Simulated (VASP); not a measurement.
# Lu (Fd-3m) in VASP: a series of runs

Runs on Lu. Level: PBE. Tasks: single point, relaxation of cell and atoms.

Program: VASP 6.6.1. These are calculated values, not measurements. Logs are shortened: lines on timing, memory, paths and dates and some standing lists are left out, and cuts for length are marked.

**1. The cell of the first run**

Symmetry: Fd-3m, No. 227, cubic system. Conventional cell: a = 7.689 Å, b = 7.689 Å, c = 7.689 Å, α = 90.00°, β = 90.00°, γ = 90.00°. Lu (site symmetry -43m) has 4 Lu at 3.33 Å within 4.4 Å.

This isn't the form of Lu at room conditions, which is hcp.

**2. Single point, PBE (56.82 Å³/atom)**

The input, INCAR:

```
SYSTEM = Lu
PREC = Accurate ; ENCUT = 520
EDIFF = 1E-6 ; ISMEAR = -1
SIGMA = 0.1 ; LREAL = .FALSE.
LASPH = .TRUE. ; NELM = 80
ALGO = Normal ; ISIF = 2
LWAVE = .FALSE. ; LCHARG = .FALSE.
GGA = PE ; NBANDS = 32
```

The input, KPOINTS:

```
Automatic mesh
0
G
  8 8 8
  0 0 0
```

The input, POSCAR:

```
Lu
1.0
    0.0000000000      3.8444574635      3.8444574635
    3.8444574635      0.0000000000      3.8444574635
    3.8444574635      3.8444574635      0.0000000000
Lu
2
Direct
    0.1250000000      0.1250000000      0.1250000000
    0.8750000000      0.8750000000      0.8750000000
```

Potentials or basis: VASP PAW PBE potentials, release 64 (Lu).

Launch:

```
cat potpaw_PBE.64/Lu/POTCAR > POTCAR
mpirun -np 1 vasp_std > vasp.out
```

OUTCAR:

```text
SYSTEM = Lu
   PREC = Accurate
   ENCUT = 520
   EDIFF = 1E-6
   ISMEAR = -1
   LREAL = .FALSE.
   LASPH = .TRUE.
   NELM = 80
   ISIF = 2
   GGA = PE

 ion  position               nearest neighbor table
   1  0.125  0.125  0.125-   2 3.33   2 3.33   2 3.33   2 3.33
   2  0.875  0.875  0.875-   1 3.33   1 3.33   1 3.33   1 3.33

  LATTYP: Found a face centered cubic cell.
 ALAT       =     7.6889149270

  Lattice vectors:

 A1 = (   0.0000000000,   3.8444574635,   3.8444574635)
 A2 = (   3.8444574635,   0.0000000000,   3.8444574635)
 A3 = (   3.8444574635,   3.8444574635,   0.0000000000)

Analysis of symmetry for initial positions (statically):
=====================================================================
 Subroutine PRICEL returns:
 Original cell was already a primitive cell.

 Routine SETGRP: Setting up the symmetry group for a
 face centered cubic supercell.

 Subroutine GETGRP returns: Found 48 space group operations
 (whereof 12 operations were pure point group operations)
 out of a pool of 48 trial point group operations.

The static configuration has the point symmetry D_3d.
 The point group associated with its full space group is O_h .

Analysis of symmetry for dynamics (positions and initial velocities):
=====================================================================
 Subroutine PRICEL returns:
 Original cell was already a primitive cell.

 Routine SETGRP: Setting up the symmetry group for a
 face centered cubic supercell.

 Subroutine GETGRP returns: Found 48 space group operations
 (whereof 12 operations were pure point group operations)
 out of a pool of 48 trial point group operations.

The dynamic configuration has the point symmetry D_3d.
 The point group associated with its full space group is O_h .

 Subroutine INISYM returns: Found 48 space group operations
 (whereof 12 operations are pure point group operations),
 and found     1 'primitive' translations

----------------------------------------------------------------------------------------

                                     Primitive cell

  volume of cell :     113.6410

  direct lattice vectors                    reciprocal lattice vectors
     0.000000000  3.844457463  3.844457463    -0.130057363  0.130057363  0.130057363
     3.844457463  0.000000000  3.844457463     0.130057363 -0.130057363  0.130057363
     3.844457463  3.844457463  0.000000000     0.130057363  0.130057363 -0.130057363

  length of vectors
     5.436883885  5.436883885  5.436883885     0.225265961  0.225265961  0.225265961

  position of ions in fractional coordinates (direct lattice)
     0.125000000  0.125000000  0.125000000
     0.875000000  0.875000000  0.875000000

  ion indices of the primitive-cell ions
   primitive index   ion index
                 1           1
                 2           2

----------------------------------------------------------------------------------------

 KPOINTS: Automatic mesh

Automatic generation of k-mesh.
 Grid dimensions read from file:
 generate k-points for:    8    8    8

 Generating k-lattice:

  Cartesian coordinates                     Fractional coordinates (reciprocal lattice)
    -0.016257170  0.016257170  0.016257170     0.125000000  0.000000000  0.000000000
     0.016257170 -0.016257170  0.016257170     0.000000000  0.125000000  0.000000000
     0.016257170  0.016257170 -0.016257170     0.000000000  0.000000000  0.125000000

  Length of vectors
     0.028158245  0.028158245  0.028158245

  Shift w.r.t. Gamma in fractional coordinates (k-lattice)
     0.000000000  0.000000000  0.000000000

 Subroutine IBZKPT returns following result:
 ===========================================

 Found     29 irreducible k-points:

 Following reciprocal coordinates:
            Coordinates               Weight
  0.000000  0.000000  0.000000      1.000000
  0.125000  0.000000  0.000000      8.000000
  0.250000  0.000000  0.000000      8.000000
  0.375000  0.000000  0.000000      8.000000
  0.500000  0.000000  0.000000      4.000000
  0.125000  0.125000  0.000000      6.000000
[... 16 lines left out ...]
  0.500000  0.250000  0.125000     48.000000
 -0.375000  0.250000  0.125000     24.000000
 [... further k-points ...]
   k-points           NKPTS =     29   k-points in BZ     NKDIM =     29   number of bands    NBANDS=     32
   number of dos      NEDOS =    301   number of ions     NIONS =      2
   total plane-waves  NPLWV =  64000
   dimension x,y,z NGX =    40 NGY =   40 NGZ =   40
   dimension x,y,z NGXF=    80 NGYF=   80 NGZF=   80
   ions per type =               2
   NGX,Y,Z   is equivalent  to a cutoff of  12.23, 12.23, 12.23 a.u.
   NGXF,Y,Z  is equivalent  to a cutoff of  24.46, 24.46, 24.46 a.u.
 SYSTEM =  Lu
   PREC   = accura    normal or accurate (medium, high low for compatibility)
   ISTART =      0    job   : 0-new  1-cont  2-samecut
   ICHARG =      2    charge: 1-file 2-atom 10-const
   ISPIN  =      1    spin polarized calculation?
   LNONCOLLINEAR =      F non collinear calculations
   LSORBIT =      F    spin-orbit coupling
   LASPH  =      T    aspherical Exc in radial PAW
   ENCUT  =  520.0 eV  38.22 Ry    6.18 a.u.  10.11 10.11 10.11*2*pi/ulx,y,z
   NELM   =     80;   NELMIN=  2; NELMDL= -5     # of ELM steps
   EDIFF  = 0.1E-05   stopping-criterion for ELM
   LREAL  =      F    real-space projection
   EDIFFG = 0.1E-04   stopping-criterion for IOM
   NSW    =      0    number of steps for IOM
   IBRION =     -1    ionic relax: 0-MD 1-quasi-New 2-CG
   NFREE  =      0    steps in history (QN), initial steepest desc. (CG)
   ISIF   =      2    stress and relaxation
   ISYM   =      2    0-nonsym 1-usesym 2-fastsym
   POTIM  = 0.5000    time-step for ionic-motion
   TEBEG  =    0.0;   TEEND  =   0.0 temperature during run
   PSTRESS=    0.0 pullay stress
   NELECT =      50.0000    total number of electrons
   NUPDOWN=      -1.0000    fix difference up-down
   EMIN   =  10.00;   EMAX   =-10.00  energy-range for DOS
   EFERMI =   0.00;   METHOD = LEGACY
   ISMEAR =    -1;   SIGMA  =   0.10  broadening in eV -4-tet -1-fermi 0-gaus
   EFERMI_NEDOS =   21; number of points for ismear=-14 and -15
   IALGO  =     38    algorithm
   IMIX   =      4    mixing-type and parameters
     AMIX     =   0.40;   BMIX     =  1.00
     AMIX_MAG =   1.60;   BMIX_MAG =  1.00
  volume/ion in A,a.u.               =      56.82       383.44
  Fermi-wavevector in a.u.,A,eV,Ry     =   1.245145  2.352982 21.094268  1.550385
  Thomas-Fermi vector in A             =   2.379380
   LORBIT       =      0    0 simple, 1 ext, 2 COOP (PROOUT), +10 PAW based schemes
   GGA     = PE    functional components
   LHFCALC =     F    Hartree Fock is set to
   AEXX    =    0.0000 exact exchange contribution
   IVDW    =     0    specifies the selected vdW correction
   LEPSILON=     F    determine dielectric tensor
   LRPA    =     F    only Hartree local field effects (RPA)
 non-spin polarized calculation
  energy-cutoff  :      520.00
  volume of cell :      113.64
 maximum number of plane-waves:      3119
   NGX = 21   NGY = 21   NGZ = 21

 number of electron      50.0000008 magnetization

 Free energy of the ion-electron system (eV)
  ---------------------------------------------------
  ext. energy  EPLUGINS =         0.00000000
  ---------------------------------------------------
  free energy    TOTEN  =        -5.08438857 eV

  energy without entropy =       -4.90633468  energy(sigma->0) =       -4.99536162

 E-fermi :  -0.2093     XC(G=0):  -7.6738

 val. band max:       -0.2241882962   @ k =  -0.3750   0.2500   0.1250
 cond. band min:      -0.2078674598   @ k =   0.3750   0.2500   0.0000
 fundamental gap:      0.0163208365
 Fermi energy:        -0.2093435413

 k-point     1 :       0.0000    0.0000    0.0000
  band No.  band energies     occupation
      1     -57.6840      2.00000
      2     -57.6529      2.00000
      3     -28.3773      2.00000
      4     -28.3773      2.00000
      5     -28.3773      2.00000
      6     -28.1902      2.00000
[... 24 lines left out ...]
     31       1.4049      0.00000
     32       4.0301      0.00000

 k-point     2 :       0.1250    0.0000    0.0000
  band No.  band energies     occupation
      1     -57.6831      2.00000
      2     -57.6538      2.00000
      3     -28.3800      2.00000
      4     -28.3800      2.00000
      5     -28.3758      2.00000
      6     -28.1920      2.00000
[... 24 lines left out ...]
     31       1.4062      0.00000
     32       3.9908      0.00000

 k-point     3 :       0.2500    0.0000    0.0000
  band No.  band energies     occupation
      1     -57.6808      2.00000
      2     -57.6562      2.00000
      3     -28.3864      2.00000
      4     -28.3864      2.00000
      5     -28.3724      2.00000
      6     -28.1965      2.00000
[... 24 lines left out ...]
     31       1.4998      0.00000
     32       3.8448      0.00000

 k-point     4 :       0.3750    0.0000    0.0000
  band No.  band energies     occupation
      1     -57.6778      2.00000
      2     -57.6591      2.00000
      3     -28.3924      2.00000
      4     -28.3924      2.00000
      5     -28.3688      2.00000
      6     -28.2011      2.00000
[... 24 lines left out ...]
     31       1.7821      0.00000
     32       3.5313      0.00000

 k-point     5 :       0.5000    0.0000    0.0000
  band No.  band energies     occupation
      1     -57.6762      2.00000
      2     -57.6607      2.00000
      3     -28.3948      2.00000
      4     -28.3948      2.00000
      5     -28.3673      2.00000
      6     -28.2030      2.00000
[... 584 lines left out ...]
     31       1.8245      0.00000
     32       1.8245      0.00000

 k-point    22 :       0.3750    0.2500    0.1250
  band No.  band energies     occupation
      1     -57.6786      2.00000
      2     -57.6583      2.00000
      3     -28.4002      2.00000
      4     -28.3937      2.00000
      5     -28.3522      2.00000
      6     -28.2172      2.00000
[... 24 lines left out ...]
     31       1.6368      0.00000
     32       3.2182      0.00000

 k-point    23 :       0.5000    0.2500    0.1250
  band No.  band energies     occupation
      1     -57.6757      2.00000
      2     -57.6613      2.00000
      3     -28.4078      2.00000
      4     -28.3990      2.00000
      5     -28.3401      2.00000
      6     -28.2297      2.00000
[... 24 lines left out ...]
     31       1.9948      0.00000
     32       2.8327      0.00000

 k-point    24 :      -0.3750    0.2500    0.1250
  band No.  band energies     occupation
      1     -57.6740      2.00000
      2     -57.6630      2.00000
      3     -28.4105      2.00000
      4     -28.4015      2.00000
      5     -28.3344      2.00000
      6     -28.2356      2.00000
[... 24 lines left out ...]
     31       2.0115      0.00000
     32       2.9888      0.00000

 [... further k-points ...]

------------------------ aborting loop because EDIFF is reached ----------------------------------------

  FORCE on cell =-STRESS in cart. coord.  units (eV):
  Direction    XX          YY          ZZ          XY          YZ          ZX
  --------------------------------------------------------------------------------------
  -------------------------------------------------------------------------------------
  Total       -0.8250485     -0.8250485     -0.8250485      0.0000000     -0.0000000      0.0000000
  in kB      -11.6320131    -11.6320131    -11.6320131      0.0000000     -0.0000000      0.0000000
  external PRESSURE =     -11.6320131 kB  Pullay stress =       0.0000000 kB

 VOLUME and BASIS-vectors are now :
 -----------------------------------------------------------------------------
  energy-cutoff  :      520.00
  volume of cell :      113.64
      direct lattice vectors                 reciprocal lattice vectors
     0.000000000  3.844457463  3.844457463    -0.130057363  0.130057363  0.130057363
     3.844457463  0.000000000  3.844457463     0.130057363 -0.130057363  0.130057363
     3.844457463  3.844457463  0.000000000     0.130057363  0.130057363 -0.130057363

 POSITION                                       TOTAL-FORCE (eV/Angst)
 -----------------------------------------------------------------------------------
      0.96111      0.96111      0.96111         0.000000      0.000000      0.000000
      6.72780      6.72780      6.72780        -0.000000     -0.000000     -0.000000
 -----------------------------------------------------------------------------------
    total drift:                                0.000000      0.000000     -0.000000

  FREE ENERGIE OF THE ION-ELECTRON SYSTEM (eV)
  ---------------------------------------------------
  free  energy   TOTEN  =        -5.0843885720 eV

  energy  without entropy=       -4.9063346757  energy(sigma->0) =       -4.99536162
```

It took 2.1 min on 1 thread of Intel Xeon Platinum 8259CL at 2.50GHz (Skylake/Cascade Lake), shared host; peak memory 0.29 GiB.

What came out:

* Free energy: -5.0844 eV
* Pressure: -1.2 GPa
* Band gap on the k mesh: zero (bands 25 and 26 overlap by 0.80 eV)

Caveat: spin-orbit coupling is left out, which moves the levels of the heavy elements.

**3. Relaxation of cell and atoms, PBE**

This run uses another cell than the first one, of 39.82 Å³/atom.

The input, INCAR:

```
SYSTEM = Lu
  PREC = Accurate
  ENCUT = 600
  EDIFF = 1E-6
  ISMEAR = -1
  SIGMA = 0.1
  LREAL = .FALSE.
  LASPH = .TRUE.
  NELM = 80
  ALGO = Normal
  ISIF = 3
  LWAVE = .FALSE.
  LCHARG = .FALSE.
  GGA = PE
  IBRION = 2
  NSW = 80
  EDIFFG = -0.01
```

KPOINTS is that of step 2.

The input, POSCAR:

```
Lu
1.0
    0.0000000000      3.4148174924      3.4148174924
    3.4148174924      0.0000000000      3.4148174924
    3.4148174924      3.4148174924      0.0000000000
Lu
2
Direct
    0.1250000000      0.1250000000      0.1250000000
    0.8750000000      0.8750000000      0.8750000000
```

Potentials or basis: VASP PAW PBE potentials, release 64 (Lu).

Launch:

```
cat potpaw_PBE.64/Lu/POTCAR > POTCAR
mpirun -np 1 vasp_std > vasp.out
```

OUTCAR:

```text
SYSTEM = Lu
   PREC = Accurate
   ENCUT = 600
   EDIFF = 1E-6
   ISMEAR = -1
   LREAL = .FALSE.
   LASPH = .TRUE.
   NELM = 80
   ISIF = 3
   GGA = PE
   IBRION = 2
   NSW = 80
   EDIFFG = -0.01

 ion  position               nearest neighbor table
   1  0.125  0.125  0.125-   2 2.96   2 2.96   2 2.96   2 2.96
   2  0.875  0.875  0.875-   1 2.96   1 2.96   1 2.96   1 2.96

  LATTYP: Found a face centered cubic cell.
 ALAT       =     6.8296349848

  Lattice vectors:

 A1 = (   0.0000000000,   3.4148174924,   3.4148174924)
 A2 = (   3.4148174924,   0.0000000000,   3.4148174924)
 A3 = (   3.4148174924,   3.4148174924,   0.0000000000)

Analysis of symmetry for initial positions (statically):
=====================================================================
 Subroutine PRICEL returns:
 Original cell was already a primitive cell.

 Routine SETGRP: Setting up the symmetry group for a
 face centered cubic supercell.

 Subroutine GETGRP returns: Found 48 space group operations
 (whereof 12 operations were pure point group operations)
 out of a pool of 48 trial point group operations.

The static configuration has the point symmetry D_3d.
 The point group associated with its full space group is O_h .

Analysis of symmetry for dynamics (positions and initial velocities):
[... 165 lines left out ...]
  Direction    XX          YY          ZZ          XY          YZ          ZX
  --------------------------------------------------------------------------------------
  -------------------------------------------------------------------------------------
  Total        1.6154190      1.6154190      1.6154190      0.0000000      0.0000000     -0.0000000
  in kB       32.4984964     32.4984964     32.4984964      0.0000000      0.0000000     -0.0000000
  external PRESSURE =      32.4984964 kB  Pullay stress =       0.0000000 kB
[... 95 lines left out ...]
--------------------------------------- Ionic step        4  -------------------------------------------

 number of electron      49.9999994 magnetization

 E-fermi :  -0.0446     XC(G=0):  -7.9839

 val. band max:       -0.1019219195   @ k =  -0.3750   0.2500   0.1250
 cond. band min:      -0.0430344405   @ k =   0.1250   0.1250   0.0000
 fundamental gap:      0.0588874790
 Fermi energy:        -0.0445906671

 k-point     1 :       0.0000    0.0000    0.0000
  band No.  band energies     occupation
      1     -57.3497      2.00000
      2     -57.3043      2.00000
      3     -28.0764      2.00000
      4     -28.0764      2.00000
      5     -28.0764      2.00000
      6     -27.8326      2.00000
[... 854 lines left out ...]
--------------------------------------- Ionic step        6  -------------------------------------------

 number of electron      49.9999985 magnetization

 Free energy of the ion-electron system (eV)
  ---------------------------------------------------
  ext. energy  EPLUGINS =         0.00000000
  ---------------------------------------------------
  free energy    TOTEN  =        -5.12557564 eV

  energy without entropy =       -4.96549961  energy(sigma->0) =       -5.04553763

 E-fermi :   0.0132     XC(G=0):  -8.0888

 val. band max:        0.0095070953   @ k =   0.1250   0.1250   0.0000
 cond. band min:       0.0164475219   @ k =  -0.3750   0.2500   0.0000
 fundamental gap:      0.0069404266
 Fermi energy:         0.0131865383

 k-point     1 :       0.0000    0.0000    0.0000
  band No.  band energies     occupation
      1     -57.2396      2.00000
      2     -57.1882      2.00000
      3     -27.9786      2.00000
      4     -27.9786      2.00000
      5     -27.9786      2.00000
      6     -27.7132      2.00000
[... 812 lines left out ...]
  FREE ENERGIE OF THE ION-ELECTRON SYSTEM (eV)
  ---------------------------------------------------
  free  energy   TOTEN  =        -5.1255756417 eV

  energy  without entropy=       -4.9654996126  energy(sigma->0) =       -5.04553763

 reached required accuracy - stopping structural energy minimisation
```

OSZICAR:

```text
N       E                     dE             d eps       ncg     rms          rms(c)
DAV:   1     0.317310055667E+03    0.31731E+03   -0.21597E+04  2350   0.588E+03
DAV:   2     0.344919407170E+02   -0.28282E+03   -0.27216E+03  2046   0.612E+02
DAV:   3     0.155218630900E+00   -0.34337E+02   -0.33639E+02  2320   0.144E+02
[... 90 lines left out ...]
DAV:   5    -0.512498645501E+01   -0.17541E-02   -0.19476E-03  3000   0.186E-01    0.992E-02
DAV:   6    -0.512554238889E+01   -0.55593E-03   -0.12329E-03  2904   0.259E-01    0.851E-03
DAV:   7    -0.512555550166E+01   -0.13113E-04   -0.11177E-04  2584   0.366E-02    0.233E-02
DAV:   8    -0.512557495839E+01   -0.19457E-04   -0.62349E-05  2742   0.503E-02    0.406E-03
DAV:   9    -0.512557564165E+01   -0.68326E-06   -0.31439E-06  1976   0.913E-03
   6 F= -.51255756E+01 E0= -.50455376E+01  d E =-.213001E+00
```

It took 16 min on 1 thread of Intel Xeon Platinum 8259CL at 2.50GHz (Skylake/Cascade Lake), shared host; peak memory 0.29 GiB.

What came out:

```
Free energy                           : -5.1256 eV
Relaxed volume                        : 50.75 Å³/atom
Relaxed cell                          : a = 5.236 Å, b = 5.236 Å, c = 5.236 Å, α = 60.00°, β = 60.00°, γ = 60.00°
Space group after relaxing (to 0.1 Å) : Fd-3m (No. 227)
Energy gained by relaxing             : 106.5 meV/atom
Ionic steps                           : 6
Pressure after relaxing               : 0.0 GPa
Band gap on the k mesh                : zero (bands 25 and 26 overlap by 1.02 eV)
```

The path:
```
step  energy change (eV)  largest force (eV/Å)  pressure (GPa)  volume (Å³)
   1              0.0000                0.0000            3.25        79.64
   2             -0.1485                0.0000            2.21        89.32
   3             -0.0761                0.0000           -1.78       122.99
   4             -0.2106                0.0000           -0.34       104.39
   5             -0.2130                0.0000           -0.03       101.99
   6             -0.2130                0.0000           -0.02       101.51
```

Final structure:
```
Lu
1.0
     0.00000    3.70248    3.70248
     3.70248    0.00000    3.70248
     3.70248    3.70248    0.00000
Lu
2
Cartesian
  0.9256 0.9256 0.9256
  6.4793 6.4793 6.4793
```

Levels at points of the mesh, in eV from the Fermi level:
```csv
k point,band 20,band 21,band 22,band 23,band 24,band 25,band 26,band 27,band 28,band 29
"(0.00, 0.00, 0.00)",-5.86,-5.86,-5.86,-4.45,0.38,0.38,0.45,0.45,0.45,1.81
"(0.50, 0.00, 0.00)",-5.87,-5.86,-5.86,-2.90,-0.99,0.25,0.30,0.30,0.65,0.65
"(0.50, 0.50, 0.00)",-5.87,-5.87,-5.87,-1.56,-1.56,-0.52,-0.52,0.80,0.80,2.23
```

Caveat: the volume moved by over 15 % at a fixed basis, so the end points are rough; spin-orbit coupling is left out, which moves the levels of the heavy elements.
